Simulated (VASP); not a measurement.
# CeO (R-3m) in VASP: single point with PBE+U

Aim: the single point of CeO with PBE+U.

Everything below comes from runs of VASP 6.6.1. Logs are shortened: lines on timing, memory, paths and dates and some standing lists are left out, and cuts for length are marked.

**1. The cell of the first run**

Symmetry: R-3m, No. 166, trigonal system. Conventional cell: a = 2.464 Å, b = 2.464 Å, c = 11.791 Å, α = 90.00°, β = 90.00°, γ = 120.00°. Ce (site symmetry -3m) has 6 O at 2.43 Å and 6 Ce at 2.46 Å within 3.2 Å. O (site symmetry -3m) has 6 Ce at 2.43 Å and 6 O at 2.46 Å within 3.2 Å.

**2. Single point, PBE+U, collinear spin, zero start**

Contents of INCAR:

```
  PREC = Accurate
  ENCUT = 600
  EDIFF = 1E-6
  ISMEAR = 0
  SIGMA = 0.05
  LREAL = False
  LASPH = True
  NELM = 200
  ALGO = Normal
  ISIF = 2
  LWAVE = False
  LCHARG = False
  ISPIN = 2
  MAGMOM = 0 0
  LORBIT = 11
  NUPDOWN = 0.0
  LMAXMIX = 6
  LDAU = True
  LDAUTYPE = 2
  LDAUL = 3 -1
  LDAUU = 8 0
  LDAUJ = 0 0
  LDAUPRINT = 1
  GGA = PE
  NBANDS = 20
  GGA_COMPAT = False
```

Contents of KPOINTS:

```
Automatic mesh
0
Gamma
  9 9 9
```

Contents of POSCAR:

```
CeO
1.0
    1.2318552300      0.7112119500      3.9303922000
   -1.2318552300      0.7112119500      3.9303922000
    0.0000000000     -1.4224239000      3.9303922000
Ce O
1 1
Direct
    0.5000000000      0.5000000000      0.5000000000
    0.0000000000      0.0000000000      0.0000000000
```

Potentials or basis: VASP PAW PBE potentials, release 64 (Ce, O).

The run is started by

```bash
$ cat potpaw_PBE.64/Ce/POTCAR potpaw_PBE.64/O/POTCAR > POTCAR
$ mpirun -np 1 vasp_std > vasp.out
```

OUTCAR:

```text
PREC = Accurate
   ENCUT = 600
   EDIFF = 1E-6
   ISMEAR = 0
   LREAL = False
   LASPH = True
   NELM = 200
   ISIF = 2
   ISPIN = 2
   LORBIT = 11
   NUPDOWN = 0.0
   GGA = PE

 ion  position               nearest neighbor table
   1  0.500  0.500  0.500-   2 2.43   2 2.43   2 2.43   2 2.43   2 2.43   2 2.43
   2  0.000  0.000  0.000-   1 2.43   1 2.43   1 2.43   1 2.43   1 2.43   1 2.43

  LATTYP: Found a trigonal (rhomboedric) cell.
 ALAT       =     4.1798651403
 COS(alpha) =     0.8262900079

  Lattice vectors:

 A1 = (   1.2318552300,   0.7112119500,   3.9303922000)
 A2 = (  -1.2318552300,   0.7112119500,   3.9303922000)
 A3 = (   0.0000000000,  -1.4224239000,   3.9303922000)

Analysis of symmetry for initial positions (statically):
=====================================================================
 Subroutine PRICEL returns:
 Original cell was already a primitive cell.

 Routine SETGRP: Setting up the symmetry group for a
 trigonal (rhombohedral) supercell.

 Subroutine GETGRP returns: Found 12 space group operations
 (whereof 12 operations were pure point group operations)
 out of a pool of 12 trial point group operations.

The static configuration has the point symmetry D_3d.

Analysis of symmetry for dynamics (positions and initial velocities):
=====================================================================
 Subroutine PRICEL returns:
 Original cell was already a primitive cell.

 Routine SETGRP: Setting up the symmetry group for a
 trigonal (rhombohedral) supercell.

 Subroutine GETGRP returns: Found 12 space group operations
 (whereof 12 operations were pure point group operations)
 out of a pool of 12 trial point group operations.

The dynamic configuration has the point symmetry D_3d.

Analysis of structural, dynamic, and magnetic symmetry:
=====================================================================
 Subroutine PRICEL returns:
 Original cell was already a primitive cell.

 Routine SETGRP: Setting up the symmetry group for a
 trigonal (rhombohedral) supercell.

 Subroutine GETGRP returns: Found 12 space group operations
 (whereof 12 operations were pure point group operations)
 out of a pool of 12 trial point group operations.

The overall configuration has the point symmetry D_3d.

 Subroutine INISYM returns: Found 12 space group operations
 (whereof 12 operations are pure point group operations),
 and found     1 'primitive' translations

----------------------------------------------------------------------------------------

                                     Primitive cell

  volume of cell :      20.6607

  direct lattice vectors                    reciprocal lattice vectors
     1.231855230  0.711211950  3.930392200     0.405891851  0.234341769  0.084809178
    -1.231855230  0.711211950  3.930392200    -0.405891851  0.234341769  0.084809178
     0.000000000 -1.422423900  3.930392200     0.000000000 -0.468683538  0.084809178

  length of vectors
     4.179865140  4.179865140  4.179865141     0.476294926  0.476294926  0.476294925

  position of ions in fractional coordinates (direct lattice)
[... 116 lines left out ...]
  energy-cutoff  :      600.00
  volume of cell :       20.66
 maximum number of plane-waves:       703
 NGX is ok and might be reduce to    36
   NGX = 17   NGY = 17   NGZ = 17

 number of electron      18.0000000 magnetization      -0.0000000

atom =   1  type =  1  l = 3

 onsite density matrix

spin component  1

  0.3477  0.0000  0.0000 -0.0321  0.0000 -0.0000  0.0000
  0.0000  0.0403  0.0000  0.0000 -0.0162  0.0000 -0.0000
  0.0000  0.0000  0.0570 -0.0000  0.0000 -0.0162  0.0000
 -0.0321  0.0000 -0.0000  0.0354  0.0000  0.0000 -0.0000
  0.0000 -0.0162  0.0000  0.0000  0.0570  0.0000  0.0000
 -0.0000  0.0000 -0.0162  0.0000  0.0000  0.0403  0.0000
  0.0000 -0.0000  0.0000 -0.0000  0.0000  0.0000  0.0596

spin component  2

  0.3477  0.0000  0.0000 -0.0321  0.0000 -0.0000  0.0000
  0.0000  0.0403  0.0000  0.0000 -0.0162  0.0000 -0.0000
  0.0000  0.0000  0.0570 -0.0000  0.0000 -0.0162  0.0000
 -0.0321  0.0000 -0.0000  0.0354  0.0000  0.0000 -0.0000
  0.0000 -0.0162  0.0000  0.0000  0.0570  0.0000  0.0000
 -0.0000  0.0000 -0.0162  0.0000  0.0000  0.0403  0.0000
  0.0000 -0.0000  0.0000 -0.0000  0.0000  0.0000  0.0596

 occupancies and eigenvectors

  o =  0.0304  v =  0.0000  0.0000  0.0000  0.0000  0.0000  0.0000  0.0000  0.0000 -0.8537 -0.0000  0.0000 -0.5208 -0.0000  0.0000      0.0000  0.0000  0.0000  0.0000  0.0000  0.0000  0.0000  0.0000  0.0000  0.0000  0.0000  0.0000  0.0000  0.0000
  o =  0.0304  v =  0.0000  0.0000  0.0000  0.0000  0.0000  0.0000  0.0000 -0.0000 -0.0000  0.5208 -0.0000 -0.0000  0.8537  0.0000      0.0000  0.0000  0.0000  0.0000  0.0000  0.0000  0.0000  0.0000  0.0000  0.0000  0.0000  0.0000  0.0000  0.0000
  o =  0.0304  v =  0.0000 -0.8537 -0.0000  0.0000 -0.5208 -0.0000  0.0000  0.0000  0.0000  0.0000  0.0000  0.0000  0.0000  0.0000      0.0000  0.0000  0.0000  0.0000  0.0000  0.0000  0.0000  0.0000  0.0000  0.0000  0.0000  0.0000  0.0000  0.0000
  o =  0.0304  v = -0.0000 -0.0000  0.5208 -0.0000 -0.0000  0.8537  0.0000  0.0000  0.0000  0.0000  0.0000  0.0000  0.0000  0.0000      0.0000  0.0000  0.0000  0.0000  0.0000  0.0000  0.0000  0.0000  0.0000  0.0000  0.0000  0.0000  0.0000  0.0000
  o =  0.0322  v =  0.0000  0.0000  0.0000  0.0000  0.0000  0.0000  0.0000 -0.1013 -0.0000 -0.0000 -0.9949 -0.0000 -0.0000  0.0000      0.0000  0.0000  0.0000  0.0000  0.0000  0.0000  0.0000  0.0000  0.0000  0.0000  0.0000  0.0000  0.0000  0.0000
  o =  0.0322  v = -0.1013 -0.0000 -0.0000 -0.9949 -0.0000 -0.0000  0.0000  0.0000  0.0000  0.0000  0.0000  0.0000  0.0000  0.0000      0.0000  0.0000  0.0000  0.0000  0.0000  0.0000  0.0000  0.0000  0.0000  0.0000  0.0000  0.0000  0.0000  0.0000
  o =  0.0596  v =  0.0000  0.0000  0.0000  0.0000  0.0000  0.0000  0.0000  0.0000  0.0000  0.0000  0.0000 -0.0000  0.0000  1.0000      0.0000  0.0000  0.0000  0.0000  0.0000  0.0000  0.0000  0.0000  0.0000  0.0000  0.0000  0.0000  0.0000  0.0000
  o =  0.0596  v =  0.0000  0.0000  0.0000  0.0000 -0.0000  0.0000  1.0000  0.0000  0.0000  0.0000  0.0000  0.0000  0.0000  0.0000      0.0000  0.0000  0.0000  0.0000  0.0000  0.0000  0.0000  0.0000  0.0000  0.0000  0.0000  0.0000  0.0000  0.0000
  o =  0.0669  v =  0.0000  0.0000  0.0000  0.0000  0.0000  0.0000  0.0000 -0.0000 -0.5208 -0.0000  0.0000  0.8537  0.0000  0.0000      0.0000  0.0000  0.0000  0.0000  0.0000  0.0000  0.0000  0.0000  0.0000  0.0000  0.0000  0.0000  0.0000  0.0000
  o =  0.0669  v =  0.0000  0.0000  0.0000  0.0000  0.0000  0.0000  0.0000 -0.0000 -0.0000  0.8537 -0.0000  0.0000 -0.5208  0.0000      0.0000  0.0000  0.0000  0.0000  0.0000  0.0000  0.0000  0.0000  0.0000  0.0000  0.0000  0.0000  0.0000  0.0000
  o =  0.0669  v = -0.0000 -0.5208 -0.0000  0.0000  0.8537  0.0000  0.0000  0.0000  0.0000  0.0000  0.0000  0.0000  0.0000  0.0000      0.0000  0.0000  0.0000  0.0000  0.0000  0.0000  0.0000  0.0000  0.0000  0.0000  0.0000  0.0000  0.0000  0.0000
  o =  0.0669  v =  0.0000  0.0000 -0.8537  0.0000 -0.0000  0.5208 -0.0000  0.0000  0.0000  0.0000  0.0000  0.0000  0.0000  0.0000      0.0000  0.0000  0.0000  0.0000  0.0000  0.0000  0.0000  0.0000  0.0000  0.0000  0.0000  0.0000  0.0000  0.0000
  o =  0.3509  v = -0.9949  0.0000 -0.0000  0.1013 -0.0000  0.0000 -0.0000  0.0000  0.0000  0.0000  0.0000  0.0000  0.0000  0.0000      0.0000  0.0000  0.0000  0.0000  0.0000  0.0000  0.0000  0.0000  0.0000  0.0000  0.0000  0.0000  0.0000  0.0000
  o =  0.3509  v =  0.0000  0.0000  0.0000  0.0000  0.0000  0.0000  0.0000 -0.9949  0.0000 -0.0000  0.1013 -0.0000  0.0000 -0.0000      0.0000  0.0000  0.0000  0.0000  0.0000  0.0000  0.0000  0.0000  0.0000  0.0000  0.0000  0.0000  0.0000  0.0000

 number of electron      18.0000000 magnetization       0.0000000

 Free energy of the ion-electron system (eV)
  ---------------------------------------------------
  ext. energy  EPLUGINS =         0.00000000
  ---------------------------------------------------
  free energy    TOTEN  =        -5.00904548 eV

  energy without entropy =       -5.00862488  energy(sigma->0) =       -5.00883518

 E-fermi :  14.6772     XC(G=0): -14.0889

 val. band max:       14.6611462288   @ k =  -0.3333   0.3333   0.3333
 cond. band min:      14.6934066225   @ k =  -0.3333   0.3333   0.0000
 fundamental gap:      0.0322603938
 Fermi energy:        14.6772328118

 spin component 1

 k-point     1 :       0.0000    0.0000    0.0000
  band No.  band energies     occupation
      1     -25.1693      1.00000
      2      -6.6498      1.00000
      3      -5.0851      1.00000
      4       2.6786      1.00000
      5       2.6786      1.00000
      6      11.3346      1.00000
[... 1097 lines left out ...]
     19      22.1910      0.00000
     20      31.8133      0.00000

 [... further k-points ...]

------------------------ aborting loop because EDIFF is reached ----------------------------------------

  FORCE on cell =-STRESS in cart. coord.  units (eV):
  Direction    XX          YY          ZZ          XY          YZ          ZX
  --------------------------------------------------------------------------------------
  -------------------------------------------------------------------------------------
  Total       35.8383675     35.8383676     -2.5773317      0.0000000      0.0000000      0.0000000
  in kB     2779.1561198   2779.1561304   -199.8642160      0.0000000      0.0000000      0.0000000
  external PRESSURE =    1786.1493447 kB  Pullay stress =       0.0000000 kB

 VOLUME and BASIS-vectors are now :
 -----------------------------------------------------------------------------
  energy-cutoff  :      600.00
  volume of cell :       20.66
      direct lattice vectors                 reciprocal lattice vectors
     1.231855230  0.711211950  3.930392200     0.405891851  0.234341769  0.084809178
    -1.231855230  0.711211950  3.930392200    -0.405891851  0.234341769  0.084809178
     0.000000000 -1.422423900  3.930392200     0.000000000 -0.468683538  0.084809178

 POSITION                                       TOTAL-FORCE (eV/Angst)
 -----------------------------------------------------------------------------------
      0.00000      0.00000      5.89559         0.000000     -0.000000     -0.000000
      0.00000      0.00000      0.00000        -0.000000      0.000000      0.000000
 -----------------------------------------------------------------------------------
    total drift:                                0.000000      0.000000      0.000000

  FREE ENERGIE OF THE ION-ELECTRON SYSTEM (eV)
  ---------------------------------------------------
  free  energy   TOTEN  =        -5.0090454806 eV

  energy  without entropy=       -5.0086248839  energy(sigma->0) =       -5.00883518

 total charge

# of ion       s       p       d       f       tot
--------------------------------------------------
    1        2.078   5.744   2.336   1.245  11.403
    2        1.587   3.457   0.000   0.000   5.044
--------------------------------------------------
tot          3.665   9.201   2.336   1.245  16.447

 magnetization (x)

# of ion       s       p       d       f       tot
--------------------------------------------------
    1       -0.000  -0.000  -0.000   0.000  -0.000
    2        0.000  -0.000   0.000   0.000  -0.000
--------------------------------------------------
tot         -0.000  -0.000  -0.000   0.000  -0.000
```

Run time: 7.2 min. Hardware: 1 thread of Intel Xeon 8259CL, shared host; peak memory 0.32 GiB.

What came out:

```
Free energy                                           : -5.0090 eV
Pressure                                              : 178.6 GPa
Net moment                                            : 0.00 μB per cell
Valence electrons inside the program's atomic spheres : Ce 11.40; O 5.04
```

Eigenvalues of the final occupation matrices:
| site | spin | trace | eigenvalues |
| --- | --- | --- | --- |
| site 1 f | 1 | 0.64 | 0.03 0.03 0.03 0.06 0.07 0.07 0.35 |
| site 1 f | 2 | 0.64 | 0.03 0.03 0.03 0.06 0.07 0.07 0.35 |

Caveat: the magnetic or orbital state may not be the lowest; spin-orbit coupling is left out, which moves the levels of the heavy elements; the total moment is fixed, so each spin has its own Fermi level.
